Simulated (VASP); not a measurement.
# Ti2BN (I4/mmm) in VASP: single point with PBE

Aim: the single point of Ti2BN with PBE.

All numbers are computed with VASP 6.6.1; they aren't measurements. Logs are shortened: lines on timing, memory, paths and dates and some standing lists are left out, and cuts for length are marked.

## (1) The cell of the first run

Symmetry: I4/mmm, No. 139, tetragonal system. The conventional cell has a = 4.100 Å, b = 4.100 Å, c = 4.868 Å, α = 90.00°, β = 90.00°, γ = 90.00°. Ti (site symmetry -4m2) has 4 B at 2.38 Å and 4 N at 2.38 Å and 6 Ti at 2.43 to 2.90 Å within 3.1 Å. Within 3.1 Å of B (site symmetry 4/mmm) lie 8 Ti at 2.38 Å and 6 N at 2.43 to 2.90 Å. N (site symmetry 4/mmm) has 8 Ti at 2.38 Å and 6 B at 2.43 to 2.90 Å within 3.1 Å.

The cell was generated, and may not be a known phase.

## (2) Single point, PBE, collinear spin

Contents of INCAR:

```
ALGO = Normal
EDIFF = 1E-6
ENCUT = 600
GGA = PE
GGA_COMPAT = F
ISIF = 2
ISMEAR = 0
ISPIN = 2
LASPH = T
LCHARG = F
LMAXMIX = 4
LORBIT = 11
LREAL = F
LWAVE = F
MAGMOM = 1 1 0 0
NBANDS = 28
NELM = 200
PREC = Accurate
SIGMA = 0.15
```

Contents of KPOINTS:

```
k-points
0
Gamma
  4 4 4
```

Contents of POSCAR:

```
Ti2BN
1.0
   -2.0500338545      2.0500338545      2.4338379535
    2.0500338545     -2.0500338545      2.4338379535
    2.0500338545      2.0500338545     -2.4338379535
Ti B N
2 1 1
Direct
    0.7500000000      0.2500000000      0.5000000000
    0.2500000000      0.7500000000      0.5000000000
    0.0000000000      0.0000000000      0.0000000000
    0.5000000000      0.5000000000      0.0000000000
```

Potentials or basis: VASP PAW PBE potentials, release 64 (Ti_sv, B, N).

Run with:

```
cat potpaw_PBE.64/Ti_sv/POTCAR potpaw_PBE.64/B/POTCAR potpaw_PBE.64/N/POTCAR > POTCAR
mpirun -np 1 vasp_std > vasp.out
```

OUTCAR:

```text
EDIFF = 1E-6
   ENCUT = 600
   GGA = PE
   ISIF = 2
   ISMEAR = 0
   ISPIN = 2
   LASPH = T
   LORBIT = 11
   LREAL = F
   NELM = 200
   PREC = Accurate

 ion  position               nearest neighbor table
   1  0.750  0.250  0.500-   3 2.38   3 2.38   3 2.38   3 2.38   2 2.43   2 2.43   2 2.90   2 2.90
                             2 2.90   2 2.90
   2  0.250  0.750  0.500-   3 2.38   3 2.38   3 2.38   3 2.38   1 2.43   1 2.43   1 2.90   1 2.90
                             1 2.90   1 2.90
   3  0.000  0.000  0.000-   1 2.38   2 2.38   1 2.38   2 2.38   1 2.38   2 2.38   1 2.38   2 2.38

   4  0.500  0.500  0.000-

  LATTYP: Found a body centered tetragonal cell.
 ALAT       =     4.1000677090
 C/A-ratio  =     1.1872184199

  Lattice vectors:

 A1 = (  -2.0500338545,   2.0500338545,   2.4338379535)
 A2 = (   2.0500338545,  -2.0500338545,   2.4338379535)
 A3 = (   2.0500338545,   2.0500338545,  -2.4338379535)

Analysis of symmetry for initial positions (statically):
=====================================================================
 Subroutine PRICEL returns:
 Original cell was already a primitive cell.

 Routine SETGRP: Setting up the symmetry group for a
 body centered tetragonal supercell.

 Subroutine GETGRP returns: Found 16 space group operations
 (whereof 16 operations were pure point group operations)
 out of a pool of 16 trial point group operations.

The static configuration has the point symmetry D_4h.

Analysis of symmetry for dynamics (positions and initial velocities):
=====================================================================
 Subroutine PRICEL returns:
 Original cell was already a primitive cell.

 Routine SETGRP: Setting up the symmetry group for a
 body centered tetragonal supercell.

 Subroutine GETGRP returns: Found 16 space group operations
 (whereof 16 operations were pure point group operations)
 out of a pool of 16 trial point group operations.

The dynamic configuration has the point symmetry D_4h.

Analysis of structural, dynamic, and magnetic symmetry:
=====================================================================
 Subroutine PRICEL returns:
 Original cell was already a primitive cell.

 Routine SETGRP: Setting up the symmetry group for a
 body centered tetragonal supercell.

 Subroutine GETGRP returns: Found 16 space group operations
 (whereof 16 operations were pure point group operations)
 out of a pool of 16 trial point group operations.

The overall configuration has the point symmetry D_4h.

 Subroutine INISYM returns: Found 16 space group operations
 (whereof 16 operations are pure point group operations),
 and found     1 'primitive' translations

----------------------------------------------------------------------------------------

                                     Primitive cell

  volume of cell :      40.9142

  direct lattice vectors                    reciprocal lattice vectors
    -2.050033855  2.050033855  2.433837953     0.000000000  0.243898411  0.205436849
     2.050033855 -2.050033855  2.433837953     0.243898411  0.000000000  0.205436849
     2.050033855  2.050033855 -2.433837953     0.243898411  0.243898411  0.000000000

  length of vectors
     3.785346060  3.785346060  3.785346060     0.318889846  0.318889846  0.344924441

  position of ions in fractional coordinates (direct lattice)
     0.750000000  0.250000000  0.500000000
     0.250000000  0.750000000  0.500000000
     0.000000000  0.000000000  0.000000000
     0.500000000  0.500000000  0.000000000

  ion indices of the primitive-cell ions
   primitive index   ion index
                 1           1
                 2           2
                 3           3
                 4           4

----------------------------------------------------------------------------------------

 KPOINTS: k-points

Automatic generation of k-mesh.
 Grid dimensions read from file:
 generate k-points for:    4    4    4

 Generating k-lattice:

  Cartesian coordinates                     Fractional coordinates (reciprocal lattice)
     0.000000000  0.060974603  0.051359212     0.250000000  0.000000000  0.000000000
     0.060974603  0.000000000  0.051359212     0.000000000  0.250000000  0.000000000
     0.060974603  0.060974603  0.000000000     0.000000000  0.000000000  0.250000000

  Length of vectors
     0.079722462  0.079722462  0.086231110

  Shift w.r.t. Gamma in fractional coordinates (k-lattice)
     0.000000000  0.000000000  0.000000000

 Subroutine IBZKPT returns following result:
 ===========================================

 Found     13 irreducible k-points:

 Following reciprocal coordinates:
            Coordinates               Weight
  0.000000  0.000000  0.000000      1.000000
  0.250000  0.000000 -0.000000      8.000000
  0.500000  0.000000 -0.000000      4.000000
  0.250000  0.250000 -0.000000      8.000000
  0.500000  0.250000 -0.000000     16.000000
 -0.250000  0.250000  0.000000      4.000000
  0.500000  0.500000 -0.000000      2.000000
  0.250000  0.250000  0.250000      2.000000
 -0.250000  0.250000  0.250000      4.000000
  0.500000  0.500000  0.250000      4.000000
 -0.250000  0.500000  0.250000      8.000000
 -0.250000 -0.250000  0.250000      2.000000
  0.500000  0.500000  0.500000      1.000000
   k-points           NKPTS =     13   k-points in BZ     NKDIM =     13   number of bands    NBANDS=     28
   number of dos      NEDOS =    301   number of ions     NIONS =      4
   total plane-waves  NPLWV =  27000
   dimension x,y,z NGX =    30 NGY =   30 NGZ =   30
   dimension x,y,z NGXF=    60 NGYF=   60 NGZF=   60
   ions per type =               2   1   1
   NGX,Y,Z   is equivalent  to a cutoff of  13.18, 13.18, 13.18 a.u.
   NGXF,Y,Z  is equivalent  to a cutoff of  26.35, 26.35, 26.35 a.u.
 SYSTEM =  unknown system
   PREC   = accura    normal or accurate (medium, high low for compatibility)
   ISTART =      0    job   : 0-new  1-cont  2-samecut
   ICHARG =      2    charge: 1-file 2-atom 10-const
   ISPIN  =      2    spin polarized calculation?
   LNONCOLLINEAR =      F non collinear calculations
   LSORBIT =      F    spin-orbit coupling
   LASPH  =      T    aspherical Exc in radial PAW
   ENCUT  =  600.0 eV  44.10 Ry    6.64 a.u.   7.56  7.56  7.56*2*pi/ulx,y,z
   NELM   =    200;   NELMIN=  2; NELMDL= -5     # of ELM steps
   EDIFF  = 0.1E-05   stopping-criterion for ELM
   LREAL  =      F    real-space projection
   EDIFFG = 0.1E-04   stopping-criterion for IOM
   NSW    =      0    number of steps for IOM
   IBRION =     -1    ionic relax: 0-MD 1-quasi-New 2-CG
   NFREE  =      0    steps in history (QN), initial steepest desc. (CG)
   ISIF   =      2    stress and relaxation
   ISYM   =      2    0-nonsym 1-usesym 2-fastsym
   POTIM  = 0.5000    time-step for ionic-motion
   TEBEG  =    0.0;   TEEND  =   0.0 temperature during run
   PSTRESS=    0.0 pullay stress
   NELECT =      32.0000    total number of electrons
   NUPDOWN=      -1.0000    fix difference up-down
   EMIN   =  10.00;   EMAX   =-10.00  energy-range for DOS
   EFERMI =   0.00;   METHOD = LEGACY
   ISMEAR =     0;   SIGMA  =   0.15  broadening in eV -4-tet -1-fermi 0-gaus
   EFERMI_NEDOS =   21; number of points for ismear=-14 and -15
   IALGO  =     38    algorithm
   IMIX   =      4    mixing-type and parameters
     AMIX     =   0.40;   BMIX     =  1.00
     AMIX_MAG =   1.60;   BMIX_MAG =  1.00
  volume/ion in A,a.u.               =      10.23        69.03
  Fermi-wavevector in a.u.,A,eV,Ry     =   1.508343  2.850356 30.954616  2.275100
  Thomas-Fermi vector in A             =   2.618810
   LORBIT       =     11    0 simple, 1 ext, 2 COOP (PROOUT), +10 PAW based schemes
   GGA     = PE    functional components
   LHFCALC =     F    Hartree Fock is set to
   AEXX    =    0.0000 exact exchange contribution
   IVDW    =     0    specifies the selected vdW correction
   LEPSILON=     F    determine dielectric tensor
   LRPA    =     F    only Hartree local field effects (RPA)
 spin polarized calculation
 Gauss-broadening in eV      SIGMA  =   0.15
  energy-cutoff  :      600.00
  volume of cell :       40.91
 maximum number of plane-waves:      1389
   NGX = 15   NGY = 15   NGZ = 15

 number of electron      31.9999995 magnetization      -0.0000227

 number of electron      31.9999995 magnetization       0.0000282

 Free energy of the ion-electron system (eV)
  ---------------------------------------------------
  ext. energy  EPLUGINS =         0.00000000
  ---------------------------------------------------
  free energy    TOTEN  =       -31.28410632 eV

  energy without entropy =      -31.26763012  energy(sigma->0) =      -31.27586822

 E-fermi :   9.6733     XC(G=0): -12.6563

 val. band max:        9.6694624639   @ k =  -0.2500   0.2500   0.2500
 cond. band min:       9.7076006328   @ k =   0.0000   0.0000   0.0000
 fundamental gap:      0.0381381690
 Fermi energy:         9.6733453605

 spin component 1

 k-point     1 :       0.0000    0.0000    0.0000
  band No.  band energies     occupation
      1     -47.1507      1.00000
      2     -46.7896      1.00000
      3     -23.9062      1.00000
      4     -23.3580      1.00000
      5     -23.3580      1.00000
      6     -23.2443      1.00000
[... 20 lines left out ...]
     27      17.7570      0.00000
     28      17.7570      0.00000

 k-point     2 :       0.2500    0.0000   -0.0000
  band No.  band energies     occupation
      1     -47.0973      1.00000
      2     -46.8420      1.00000
      3     -23.7140      1.00000
      4     -23.3571      1.00000
      5     -23.3497      1.00000
      6     -23.2802      1.00000
[... 20 lines left out ...]
     27      20.0160      0.00000
     28      20.5777      0.00000

 k-point     3 :       0.5000    0.0000   -0.0000
  band No.  band energies     occupation
      1     -46.9693      1.00000
      2     -46.9691      1.00000
      3     -23.3427      1.00000
      4     -23.3382      1.00000
      5     -23.3188      1.00000
      6     -23.3163      1.00000
[... 274 lines left out ...]
      2     -46.9253      1.00000
      3     -23.4840      1.00000
      4     -23.4840      1.00000
      5     -23.2752      1.00000
      6     -23.1693      1.00000
[... 20 lines left out ...]
     27      18.8863      0.00000
     28      20.6302      0.00000

 k-point    13 :       0.5000    0.5000    0.5000
  band No.  band energies     occupation
      1     -47.0569      1.00000
      2     -46.8726      1.00000
      3     -24.0538      1.00000
      4     -23.6070      1.00000
      5     -23.6070      1.00000
      6     -23.0508      1.00000
[... 20 lines left out ...]
     27      18.4445      0.00000
     28      21.6390      0.00000
 Fermi energy:         9.6733453605

 spin component 2

 k-point     1 :       0.0000    0.0000    0.0000
  band No.  band energies     occupation
      1     -47.1507      1.00000
      2     -46.7896      1.00000
      3     -23.9062      1.00000
      4     -23.3580      1.00000
      5     -23.3580      1.00000
      6     -23.2443      1.00000
[... 20 lines left out ...]
     27      17.7570      0.00000
     28      17.7570      0.00000

 k-point     2 :       0.2500    0.0000   -0.0000
  band No.  band energies     occupation
      1     -47.0973      1.00000
      2     -46.8420      1.00000
      3     -23.7140      1.00000
      4     -23.3570      1.00000
      5     -23.3497      1.00000
      6     -23.2802      1.00000
[... 20 lines left out ...]
     27      20.0161      0.00000
     28      20.5777      0.00000

 k-point     3 :       0.5000    0.0000   -0.0000
  band No.  band energies     occupation
      1     -46.9693      1.00000
      2     -46.9691      1.00000
      3     -23.3427      1.00000
      4     -23.3382      1.00000
      5     -23.3188      1.00000
      6     -23.3163      1.00000
[... 275 lines left out ...]
      3     -23.4840      1.00000
      4     -23.4840      1.00000
      5     -23.2752      1.00000
      6     -23.1693      1.00000
[... 20 lines left out ...]
     27      18.8863      0.00000
     28      20.6302      0.00000

 k-point    13 :       0.5000    0.5000    0.5000
  band No.  band energies     occupation
      1     -47.0568      1.00000
      2     -46.8726      1.00000
      3     -24.0538      1.00000
      4     -23.6070      1.00000
      5     -23.6070      1.00000
      6     -23.0508      1.00000
[... 20 lines left out ...]
     27      18.4446      0.00000
     28      21.6390      0.00000

------------------------ aborting loop because EDIFF is reached ----------------------------------------

  FORCE on cell =-STRESS in cart. coord.  units (eV):
  Direction    XX          YY          ZZ          XY          YZ          ZX
  --------------------------------------------------------------------------------------
  -------------------------------------------------------------------------------------
  Total       -0.0085107     -0.0085107      0.0455470      0.0000000     -0.0000000      0.0000000
  in kB       -0.3332757     -0.3332757      1.7835974      0.0000000     -0.0000000      0.0000000
  external PRESSURE =       0.3723487 kB  Pullay stress =       0.0000000 kB

 VOLUME and BASIS-vectors are now :
 -----------------------------------------------------------------------------
  energy-cutoff  :      600.00
  volume of cell :       40.91
      direct lattice vectors                 reciprocal lattice vectors
    -2.050033855  2.050033855  2.433837953     0.000000000  0.243898411  0.205436849
     2.050033855 -2.050033855  2.433837953     0.243898411  0.000000000  0.205436849
     2.050033855  2.050033855 -2.433837953     0.243898411  0.243898411  0.000000000

 POSITION                                       TOTAL-FORCE (eV/Angst)
 -----------------------------------------------------------------------------------
      0.00000      2.05003      1.21692         0.000000      0.000000     -0.000000
      2.05003      0.00000      1.21692        -0.000000      0.000000     -0.000000
      0.00000      0.00000      0.00000        -0.000000     -0.000000      0.000000
      0.00000      0.00000      2.43384        -0.000000     -0.000000      0.000000
 -----------------------------------------------------------------------------------
    total drift:                                0.000000     -0.000000      0.000000

  FREE ENERGIE OF THE ION-ELECTRON SYSTEM (eV)
  ---------------------------------------------------
  free  energy   TOTEN  =       -31.2841063178 eV

  energy  without entropy=      -31.2676301160  energy(sigma->0) =      -31.27586822

 total charge

# of ion       s       p       d       tot
------------------------------------------
    1        2.206   6.157   2.053  10.415
    2        2.206   6.157   2.053  10.415
    3        0.752   1.076   0.000   1.828
    4        1.278   2.270   0.000   3.549
--------------------------------------------------
tot          6.442  15.660   4.106  26.207

 magnetization (x)

# of ion       s       p       d       tot
------------------------------------------
    1        0.000  -0.000  -0.000  -0.000
    2        0.000  -0.000  -0.000  -0.000
    3        0.000   0.000   0.000   0.000
    4        0.000  -0.000   0.000  -0.000
--------------------------------------------------
tot          0.000  -0.000  -0.000  -0.000
```

It took 53 s on 1 thread of Intel Xeon 8481C, shared host; peak memory 0.2 GiB.

What came out:

```yaml
Free_energy: -31.2841 eV
Pressure: 0.0 GPa
Band_gap_on_the_k_mesh: zero (filled and empty bands overlap)
Net_moment: 0.00 μB per cell
Valence_electrons_inside_the_program's_atomic_spheres: Ti 10.41; B 1.83; N 3.55
```

Stress tensor (GPa, compression positive):
```
-0.03  0.00  0.00
 0.00 -0.03  0.00
 0.00  0.00  0.18
```

Levels at points of the mesh, in eV from the Fermi level:
Spin up:
| k point | band 13 | band 14 | band 15 | band 16 | band 17 | band 18 | band 19 | band 20 |
| --- | --- | --- | --- | --- | --- | --- | --- | --- |
| (0.00, 0.00, 0.00) | -5.31 | -1.71 | -1.67 | 0.03 | 0.03 | 2.38 | 2.82 | 3.78 |
| (0.50, 0.00, 0.00) | -2.49 | -1.89 | -1.63 | -0.71 | 1.22 | 1.31 | 1.36 | 1.42 |
| (0.50, 0.50, 0.00) | -3.52 | -1.16 | -1.13 | -0.17 | 0.64 | 1.40 | 1.52 | 1.61 |
| (0.50, 0.50, 0.50) | -4.19 | -1.30 | -1.30 | -1.30 | -0.07 | 2.96 | 3.01 | 3.01 |
Spin down:
```tsv
k point	band 14	band 15	band 16	band 17	band 18	band 19
(0.00, 0.00, 0.00)	-1.71	-1.67	0.03	0.03	2.38	2.82
(0.50, 0.00, 0.00)	-1.89	-1.63	-0.71	1.22	1.31	1.36
(0.50, 0.50, 0.00)	-1.16	-1.13	-0.17	0.64	1.40	1.52
(0.50, 0.50, 0.50)	-1.30	-1.30	-1.30	-0.07	2.96	3.01
```

Caveat: the k points lie up to 0.50 Å⁻¹ apart, too coarse for converged energies and pressures of a metal.

The gap in the log of VASP goes by the Fermi energy; the results here count the filled bands.